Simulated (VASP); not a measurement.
**K2S: single point with PBE-based screened hybrid with 40 % exact exchange**

K2S:

```
S K
1.0
     0.00000    3.70276    3.70276
     3.70276    0.00000    3.70276
     3.70276    3.70276    0.00000
S K
1 2
Direct
  0.00000 0.00000 0.00000
  0.25000 0.25000 0.25000
  0.75000 0.75000 0.75000
```

| Item | Value |
| --- | --- |
| Program | VASP 6.6.1 |
| Task | single point |
| Functional | PBE-based screened hybrid with 40 % exact exchange |
| Potentials or basis | VASP PAW PBE potentials, release 64 (S, K_sv) |
| Cutoff | 400 eV |
| k mesh | 4 × 4 × 4 |
| Occupations | gaussian, width 0.01 eV |
| Spin | no spin polarisation |

```json
{
  "Pressure": "0.1 GPa",
  "Band gap on the k mesh": "3.55 eV (least direct gap 3.73 eV)"
}
```

Levels at points of the mesh, in eV from the valence-band top:
| k point | band 8 | band 9 | band 10 | band 11 | band 12 | band 13 | band 14 | band 15 | band 16 | band 17 |
| --- | --- | --- | --- | --- | --- | --- | --- | --- | --- | --- |
| (0.00, 0.00, 0.00) | -14.09 | -11.12 | -0.18 | -0.18 | -0.18 | 3.55 | 7.03 | 7.03 | 9.11 | 9.11 |
| (0.50, 0.00, 0.00) | -14.21 | -10.88 | -0.62 | -0.06 | -0.06 | 5.97 | 6.35 | 7.24 | 7.24 | 9.37 |
| (0.50, 0.50, 0.00) | -14.02 | -10.82 | -0.75 | 0.00 | 0.00 | 4.67 | 6.76 | 8.13 | 8.40 | 9.19 |

Run time: 41 min on 1 thread of Oxide Virtual Turin-like Processor, on a shared host, peak memory 0.28 GiB.

Caveat: the structure was generated, so it needn't be the stable form of K2S; the PAW data sets were made with another functional, which shifts forces and pressure a little. A k mesh can miss the band edges.
